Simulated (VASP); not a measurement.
Wanted: the native input for a VASP 6.6.1 run.

| Quantity | Value |
| --- | --- |
| Task | single point |
| Functional | PBE-based global hybrid with 50 % exact exchange |
| Potentials or basis | VASP PAW PBE potentials, release 64 (Cd, F) |
| Cutoff | 520 eV |
| k mesh | 4 × 4 × 4 |
| Occupations | gaussian, width 0.01 eV |
| Spin | no spin polarisation |
| Dipole correction | no |
| Grid for exact exchange (PRECFOCK) | Normal |
| Share of exact exchange | 0.5 |
| Further INCAR settings | ALGO = Normal; EDIFF = 1e-06; NBANDS = 20 |

CdF2:

```
Cd F
1.0
     0.00000    2.68258    2.68258
     2.68258    0.00000    2.68258
     2.68258    2.68258    0.00000
Cd F
1 2
Direct
  0.00000 0.00000 0.00000
  0.25000 0.25000 0.25000
  0.75000 0.75000 0.75000
```

The input as run:

POSCAR

```
CdF2
1.0
    0.0000000000      2.6825809990      2.6825809990
    2.6825809990      0.0000000000      2.6825809990
    2.6825809990      2.6825809990      0.0000000000
Cd F
1 2
Direct
    0.0000000000      0.0000000000      0.0000000000
    0.2500000000      0.2500000000      0.2500000000
    0.7500000000      0.7500000000      0.7500000000
```

INCAR.step1

```
SYSTEM = CdF2
ALGO = Normal
EDIFF = 1E-5
ENCUT = 520
GGA = PE
ISIF = 2
ISMEAR = 0
LASPH = .TRUE.
LCHARG = .FALSE.
LREAL = .FALSE.
LWAVE = .TRUE.
NBANDS = 20
NELM = 100
PREC = Accurate
SIGMA = 0.01
```

INCAR.step2

```
SYSTEM = CdF2
AEXX = 0.5
ALGO = Normal
EDIFF = 1E-6
ENCUT = 520
GGA = PE
ISIF = 2
ISMEAR = 0
ISTART = 1
LASPH = .TRUE.
LCHARG = .FALSE.
LHFCALC = .TRUE.
LREAL = .FALSE.
LWAVE = .FALSE.
NBANDS = 20
NELM = 100
PREC = Accurate
PRECFOCK = Normal
SIGMA = 0.01
```

KPOINTS

```
k-points
0
G
  4 4 4
  0 0 0
```

Potentials or basis: VASP PAW PBE potentials, release 64 (Cd, F).

Command:

```bash
$ cat potpaw_PBE.64/Cd/POTCAR potpaw_PBE.64/F/POTCAR > POTCAR
$ cp INCAR.step1 INCAR
$ mpirun -np 1 vasp_std > vasp.out
$ cp INCAR.step2 INCAR
$ mpirun -np 1 vasp_std > vasp.out
```

It gave:

```json
{"Pressure": "0.4 GPa", "Band gap on the k mesh": "9.01 eV (least direct gap 9.64 eV)"}
```

Caveat: the k points lie up to 0.51 Å⁻¹ apart; the PAW data sets were made with another functional, which shifts forces and pressure a little.

Run time: 23 min on 1 thread of Oxide Virtual Turin-like Processor, with other jobs on the host, peak memory 0.15 GiB.
